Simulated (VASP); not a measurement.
# CmGe (Pm-3m) in VASP: single point with PBE

Aim: the single point of CmGe with PBE.

All numbers are computed with VASP 6.6.1; they aren't measurements. Logs are shortened: lines on timing, memory, paths and dates and some standing lists are left out, and cuts for length are marked.

### 1 The cell of the first run

The structure is cubic, space group Pm-3m (No. 221). The conventional cell has a = 3.729 Å, b = 3.729 Å, c = 3.729 Å, α = 90.00°, β = 90.00°, γ = 90.00°. Cm (site symmetry m-3m) has 8 Ge at 3.23 Å and 6 Cm at 3.73 Å within 4.2 Å. Ge (site symmetry m-3m) has 8 Cm at 3.23 Å and 6 Ge at 3.73 Å within 4.2 Å.

### 2 Single point, PBE, collinear spin

INCAR reads:

```
SYSTEM = CmGe
  PREC = Accurate
  ENCUT = 520
  EDIFF = 1E-7
  ISMEAR = 0
  SIGMA = 0.05
  LREAL = .FALSE.
  LASPH = .TRUE.
  NELM = 150
  ALGO = Normal
  ISIF = 2
  LWAVE = .FALSE.
  LCHARG = .TRUE.
  ISPIN = 2
  MAGMOM = 7 0
  LORBIT = 11
  LMAXMIX = 6
  GGA = PE
  LELF = .TRUE.
  LVHAR = .TRUE.
  NBANDS = 27
```

KPOINTS reads:

```
Automatic mesh
0
G
  10 10 10
  0 0 0
```

POSCAR reads:

```
CmGe
1.0
    3.7287269576      0.0000000000      0.0000000000
    0.0000000000      3.7287269576      0.0000000000
    0.0000000000      0.0000000000      3.7287269576
Cm Ge
1 1
Direct
    0.0000000000      0.0000000000      0.0000000000
    0.5000000000      0.5000000000      0.5000000000
```

Potentials or basis: VASP PAW PBE potentials, release 64 (Cm, Ge_d).

Run with:

```bash
$ cat potpaw_PBE.64/Cm/POTCAR potpaw_PBE.64/Ge_d/POTCAR > POTCAR
$ mpirun -np 1 vasp_std > vasp.out
```

OUTCAR:

```text
SYSTEM = CmGe
   PREC = Accurate
   ENCUT = 520
   EDIFF = 1E-7
   ISMEAR = 0
   LREAL = .FALSE.
   LASPH = .TRUE.
   NELM = 150
   ISIF = 2
   ISPIN = 2
   LORBIT = 11
   GGA = PE

 ion  position               nearest neighbor table
   1  0.000  0.000  0.000-   2 3.23   2 3.23   2 3.23   2 3.23   2 3.23   2 3.23   2 3.23   2 3.23

   2  0.500  0.500  0.500-   1 3.23   1 3.23   1 3.23   1 3.23   1 3.23   1 3.23   1 3.23   1 3.23

  LATTYP: Found a simple cubic cell.
 ALAT       =     3.7287269576

  Lattice vectors:

 A1 = (   3.7287269576,   0.0000000000,   0.0000000000)
 A2 = (   0.0000000000,   3.7287269576,   0.0000000000)
 A3 = (   0.0000000000,   0.0000000000,   3.7287269576)

Analysis of symmetry for initial positions (statically):
=====================================================================
 Subroutine PRICEL returns:
 Original cell was already a primitive cell.

 Routine SETGRP: Setting up the symmetry group for a
 simple cubic supercell.

 Subroutine GETGRP returns: Found 48 space group operations
 (whereof 48 operations were pure point group operations)
 out of a pool of 48 trial point group operations.

The static configuration has the point symmetry O_h .

Analysis of symmetry for dynamics (positions and initial velocities):
=====================================================================
 Subroutine PRICEL returns:
 Original cell was already a primitive cell.

 Routine SETGRP: Setting up the symmetry group for a
 simple cubic supercell.

 Subroutine GETGRP returns: Found 48 space group operations
 (whereof 48 operations were pure point group operations)
 out of a pool of 48 trial point group operations.

The dynamic configuration has the point symmetry O_h .

Analysis of structural, dynamic, and magnetic symmetry:
=====================================================================
 Subroutine PRICEL returns:
 Original cell was already a primitive cell.

 Routine SETGRP: Setting up the symmetry group for a
 simple cubic supercell.

 Subroutine GETGRP returns: Found 48 space group operations
 (whereof 48 operations were pure point group operations)
 out of a pool of 48 trial point group operations.

The overall configuration has the point symmetry O_h .

 Subroutine INISYM returns: Found 48 space group operations
 (whereof 48 operations are pure point group operations),
 and found     1 'primitive' translations

----------------------------------------------------------------------------------------

                                     Primitive cell

  volume of cell :      51.8420

  direct lattice vectors                    reciprocal lattice vectors
     3.728726958  0.000000000  0.000000000     0.268188047  0.000000000  0.000000000
     0.000000000  3.728726958  0.000000000     0.000000000  0.268188047  0.000000000
     0.000000000  0.000000000  3.728726958     0.000000000  0.000000000  0.268188047

  length of vectors
     3.728726958  3.728726958  3.728726958     0.268188047  0.268188047  0.268188047

  position of ions in fractional coordinates (direct lattice)
     0.000000000  0.000000000  0.000000000
     0.500000000  0.500000000  0.500000000

  ion indices of the primitive-cell ions
   primitive index   ion index
                 1           1
                 2           2

----------------------------------------------------------------------------------------

 KPOINTS: Automatic mesh

Automatic generation of k-mesh.
 Grid dimensions read from file:
 generate k-points for:   10   10   10

 Generating k-lattice:

  Cartesian coordinates                     Fractional coordinates (reciprocal lattice)
     0.026818805  0.000000000  0.000000000     0.100000000  0.000000000  0.000000000
     0.000000000  0.026818805  0.000000000     0.000000000  0.100000000  0.000000000
     0.000000000  0.000000000  0.026818805     0.000000000  0.000000000  0.100000000

  Length of vectors
     0.026818805  0.026818805  0.026818805

  Shift w.r.t. Gamma in fractional coordinates (k-lattice)
     0.000000000  0.000000000  0.000000000

 Subroutine IBZKPT returns following result:
 ===========================================

 Found     56 irreducible k-points:

 Following reciprocal coordinates:
            Coordinates               Weight
  0.000000  0.000000  0.000000      1.000000
  0.100000  0.000000  0.000000      6.000000
  0.200000  0.000000  0.000000      6.000000
  0.300000  0.000000  0.000000      6.000000
  0.400000  0.000000  0.000000      6.000000
  0.500000  0.000000  0.000000      3.000000
[... 16 lines left out ...]
  0.200000  0.100000  0.100000     24.000000
  0.300000  0.100000  0.100000     24.000000
 [... further k-points ...]
   k-points           NKPTS =     56   k-points in BZ     NKDIM =     56   number of bands    NBANDS=     27
   number of dos      NEDOS =    301   number of ions     NIONS =      2
   total plane-waves  NPLWV =  21952
   dimension x,y,z NGX =    28 NGY =   28 NGZ =   28
   dimension x,y,z NGXF=    56 NGYF=   56 NGZF=   56
   ions per type =               1   1
   NGX,Y,Z   is equivalent  to a cutoff of  12.48, 12.48, 12.48 a.u.
   NGXF,Y,Z  is equivalent  to a cutoff of  24.97, 24.97, 24.97 a.u.
 SYSTEM =  CmGe
   PREC   = accura    normal or accurate (medium, high low for compatibility)
   ISTART =      0    job   : 0-new  1-cont  2-samecut
   ICHARG =      2    charge: 1-file 2-atom 10-const
   ISPIN  =      2    spin polarized calculation?
   LNONCOLLINEAR =      F non collinear calculations
   LSORBIT =      F    spin-orbit coupling
   LASPH  =      T    aspherical Exc in radial PAW
   ENCUT  =  520.0 eV  38.22 Ry    6.18 a.u.   6.93  6.93  6.93*2*pi/ulx,y,z
   NELM   =    150;   NELMIN=  2; NELMDL= -5     # of ELM steps
   EDIFF  = 0.1E-06   stopping-criterion for ELM
   LREAL  =      F    real-space projection
   EDIFFG = 0.1E-05   stopping-criterion for IOM
   NSW    =      0    number of steps for IOM
   IBRION =     -1    ionic relax: 0-MD 1-quasi-New 2-CG
   NFREE  =      0    steps in history (QN), initial steepest desc. (CG)
   ISIF   =      2    stress and relaxation
   ISYM   =      2    0-nonsym 1-usesym 2-fastsym
   POTIM  = 0.5000    time-step for ionic-motion
   TEBEG  =    0.0;   TEEND  =   0.0 temperature during run
   PSTRESS=    0.0 pullay stress
   NELECT =      32.0000    total number of electrons
   NUPDOWN=      -1.0000    fix difference up-down
   EMIN   =  10.00;   EMAX   =-10.00  energy-range for DOS
[... 5 lines left out ...]
     AMIX     =   0.40;   BMIX     =  1.00
     AMIX_MAG =   1.60;   BMIX_MAG =  1.00
  volume/ion in A,a.u.               =      25.92       174.92
  Fermi-wavevector in a.u.,A,eV,Ry     =   1.393898  2.634085 26.435451  1.942951
  Thomas-Fermi vector in A             =   2.517499
   LORBIT       =     11    0 simple, 1 ext, 2 COOP (PROOUT), +10 PAW based schemes
   GGA     = PE    functional components
   LHFCALC =     F    Hartree Fock is set to
   AEXX    =    0.0000 exact exchange contribution
   IVDW    =     0    specifies the selected vdW correction
   LEPSILON=     F    determine dielectric tensor
   LRPA    =     F    only Hartree local field effects (RPA)
 spin polarized calculation
 Gauss-broadening in eV      SIGMA  =   0.05
  energy-cutoff  :      520.00
  volume of cell :       51.84
 maximum number of plane-waves:      1414
 NGX is ok and might be reduce to    28
   NGX = 13   NGY = 13   NGZ = 13

 number of electron      31.9999983 magnetization       6.9311626

 Free energy of the ion-electron system (eV)
  ---------------------------------------------------
  ext. energy  EPLUGINS =         0.00000000
  ---------------------------------------------------
  free energy    TOTEN  =       -23.14843408 eV

  energy without entropy =      -23.14589512  energy(sigma->0) =      -23.14716460

 E-fermi :   7.9798     XC(G=0): -10.8169

 val. band max:        7.9761208441   @ k =   0.5000   0.5000   0.1000
 cond. band min:       7.9817481623   @ k =   0.5000   0.5000   0.1000
 fundamental gap:      0.0056273182
 Fermi energy:         7.9798218580

 spin component 1

 k-point     1 :       0.0000    0.0000    0.0000
  band No.  band energies     occupation
      1     -44.1885      1.00000
      2     -16.1580      1.00000
      3     -16.1580      1.00000
      4     -16.1580      1.00000
      5     -16.1555      1.00000
      6     -16.1555      1.00000
[... 19 lines left out ...]
     26      12.0963      0.00000
     27      18.2553      0.00000
[... 661 lines left out ...]
 k-point    24 :       0.3000    0.1000    0.1000
  band No.  band energies     occupation
      1     -44.1804      1.00000
      2     -16.1657      1.00000
      3     -16.1639      1.00000
      4     -16.1589      1.00000
      5     -16.1535      1.00000
      6     -16.1483      1.00000
[... 19 lines left out ...]
     26      15.3482      0.00000
     27      15.9273      0.00000

 [... further k-points ...]

 spin component 2

 k-point     1 :       0.0000    0.0000    0.0000
  band No.  band energies     occupation
      1     -40.5115      1.00000
      2     -16.1757      1.00000
      3     -16.1757      1.00000
      4     -16.1757      1.00000
      5     -16.1745      1.00000
      6     -16.1745      1.00000
[... 19 lines left out ...]
     26      13.4264      0.00000
     27      18.6720      0.00000
[... 661 lines left out ...]
 k-point    24 :       0.3000    0.1000    0.1000
  band No.  band energies     occupation
      1     -40.5014      1.00000
      2     -16.1805      1.00000
      3     -16.1796      1.00000
      4     -16.1763      1.00000
      5     -16.1724      1.00000
      6     -16.1666      1.00000
[... 19 lines left out ...]
     26      16.0796      0.00000
     27      16.3975      0.00000

 [... further k-points ...]

------------------------ aborting loop because EDIFF is reached ----------------------------------------

  FORCE on cell =-STRESS in cart. coord.  units (eV):
  Direction    XX          YY          ZZ          XY          YZ          ZX
  --------------------------------------------------------------------------------------
  -------------------------------------------------------------------------------------
  Total       -1.6786141     -1.6786141     -1.6786141      0.0000000      0.0000000      0.0000000
  in kB      -51.8775798    -51.8775798    -51.8775798      0.0000000      0.0000000      0.0000000
  external PRESSURE =     -51.8775798 kB  Pullay stress =       0.0000000 kB

 VOLUME and BASIS-vectors are now :
 -----------------------------------------------------------------------------
  energy-cutoff  :      520.00
  volume of cell :       51.84
      direct lattice vectors                 reciprocal lattice vectors
     3.728726958  0.000000000  0.000000000     0.268188047  0.000000000  0.000000000
     0.000000000  3.728726958  0.000000000     0.000000000  0.268188047  0.000000000
     0.000000000  0.000000000  3.728726958     0.000000000  0.000000000  0.268188047

 POSITION                                       TOTAL-FORCE (eV/Angst)
 -----------------------------------------------------------------------------------
      0.00000      0.00000      0.00000         0.000000      0.000000      0.000000
      1.86436      1.86436      1.86436         0.000000      0.000000      0.000000
 -----------------------------------------------------------------------------------
    total drift:                                0.000000      0.000000      0.000000

  FREE ENERGIE OF THE ION-ELECTRON SYSTEM (eV)
  ---------------------------------------------------
  free  energy   TOTEN  =       -23.1484340837 eV

  energy  without entropy=      -23.1458951234  energy(sigma->0) =      -23.14716460

 total charge

# of ion       s       p       d       f       tot
--------------------------------------------------
    1        2.181   6.236   0.663   7.046  16.127
    2        1.179   1.096   9.982   0.000  12.256
--------------------------------------------------
tot          3.360   7.332  10.645   7.046  28.383

 magnetization (x)

# of ion       s       p       d       f       tot
--------------------------------------------------
    1        0.037  -0.101   0.195   6.584   6.715
    2       -0.009  -0.092   0.005   0.000  -0.096
--------------------------------------------------
tot          0.027  -0.193   0.200   6.584   6.619
```

Run time: 3.7 min. Hardware: 1 thread of Intel Xeon Platinum 8259CL at 2.50GHz (Skylake/Cascade Lake), shared host; peak memory 0.28 GiB.

What came out:

```yaml
Free_energy: -23.1484 eV
Pressure: -5.2 GPa
Net_moment: 6.93 μB per cell
Site_moments: Cm +6.71; Ge -0.10 μB
Valence_electrons_inside_the_program's_atomic_spheres: Cm 16.13; Ge 12.26
```

Caveat: the magnetic or orbital state may not be the lowest; the cell stands under tension; spin-orbit coupling is left out, which moves the levels of the heavy elements.
